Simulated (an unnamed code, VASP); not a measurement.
# NaBe4: VASP beside the unnamed code

Contents of INCAR:

```
SYSTEM = NaBe4
PREC = Accurate ; ENCUT = 600
EDIFF = 1E-7 ; ISMEAR = 0
SIGMA = 0.1 ; LREAL = .FALSE.
LASPH = .TRUE. ; NELM = 100
ALGO = Fast ; ISIF = 3
LWAVE = .FALSE. ; LCHARG = .FALSE.
GGA = PE ; IBRION = 2
NSW = 90 ; EDIFFG = -0.04
```

The input KPOINTS:

```
Automatic mesh
0
G
  6 6 2
  0 0 0
```

Contents of POSCAR:

```
NaBe4
1.0
    2.5146605700      0.0000000000      0.0000000000
   -1.2573302800      2.1777599300      0.0000000000
    0.0000000000      0.0000000000      8.0858442400
Na Be
1 4
Direct
    0.0000000000      0.0000000000      0.0000000000
    0.3333333300      0.6666666700      0.8658552800
    0.3333333300      0.6666666700      0.3767953500
    0.6666666700      0.3333333300      0.1341447200
    0.6666666700      0.3333333300      0.6232046500
```

Input for the unnamed code:

```yaml
crystal:
  lattice:
    - [2.51466057, 0.0, 0.0]
    - [-1.25733028, 2.17775993, 0.0]
    - [0.0, 0.0, 8.08584424]
  atoms:
    - { symbol: Na, position: [0.0, 0.0, 0.0] }
    - { symbol: Be, position: [0.33333333, 0.66666667, 0.86585528] }
    - { symbol: Be, position: [0.33333333, 0.66666667, 0.37679535] }
    - { symbol: Be, position: [0.66666667, 0.33333333, 0.13414472] }
    - { symbol: Be, position: [0.66666667, 0.33333333, 0.62320465] }
basis:
  ecutwfc: 420
kpoints:
  mp_grid: { grid: [6, 6, 2] }
hamiltonian:
  xc: pbe
scf:
  occupations: { method: gaussian, width: 0.1 }
  lower_state_search: "off"
output:
  forces: true
  stress: true
  eigenvalues: true
relax:
  adjacent_minimum: "off"
  f_tol: 0.04
  max_steps: 70
  cell: { stress_tol: 0.4 }
```

Change from the starting cell: species swapped into the Co4H type (P-3m1, No. 164).

Alike in both runs: task relaxation of cell and atoms; functional PBE; k mesh 6 × 6 × 2; occupations gaussian, width 0.1 eV; no spin polarisation.

|  | VASP | unnamed code |
| --- | --- | --- |
| version | VASP 6.6.1 | unnamed code |
| potentials or method | VASP PAW PBE potentials, release 64 (Na_pv, Be), cutoff 600 eV | scalar-relativistic, plane waves, PAW |
| valence electrons in the cell | 15 | 17 |

```tsv
	VASP	unnamed code	unnamed code less VASP
gap on the k mesh at the Fermi level, each at its own relaxed structure (eV)	none	none	-
relaxed volume (Å³/atom)	10.74	10.67	-0.067
relaxed length of the cell vector where the two differ most in proportion (Å)	2.465	2.456	-0.0092
```

A gap of «none» marks a metal or a gap that the smearing closes. VASP's potentials hold 15 valence electrons a cell and the unnamed code's 17, so a difference there can come from the potentials and not from the codes.

The k mesh is coarse, so the values compare programs but aren't converged. Noted on VASP's run: the volume moved by over 15 %.

Cost of the runs:

|  | VASP | unnamed code |
| --- | --- | --- |
| wall time | not given | 9.1 s |
| run on | 1 core | 1 thread |
| processor | Intel Xeon 6975P-C (Granite Rapids) | Arm Neoverse V2 |
| launch command | `mpirun -np 1 vasp_std > vasp.out` | `dft run input.yaml --threads 1 --pin off --max-ram 2560MiB --backend cpu --events-out ev --progress --plain --runs-dir out` |

Each run was timed once on a host shared with other jobs, which can slow it. The unnamed code's time covers its whole relaxation, of 13 steps. The unnamed code was a development build.
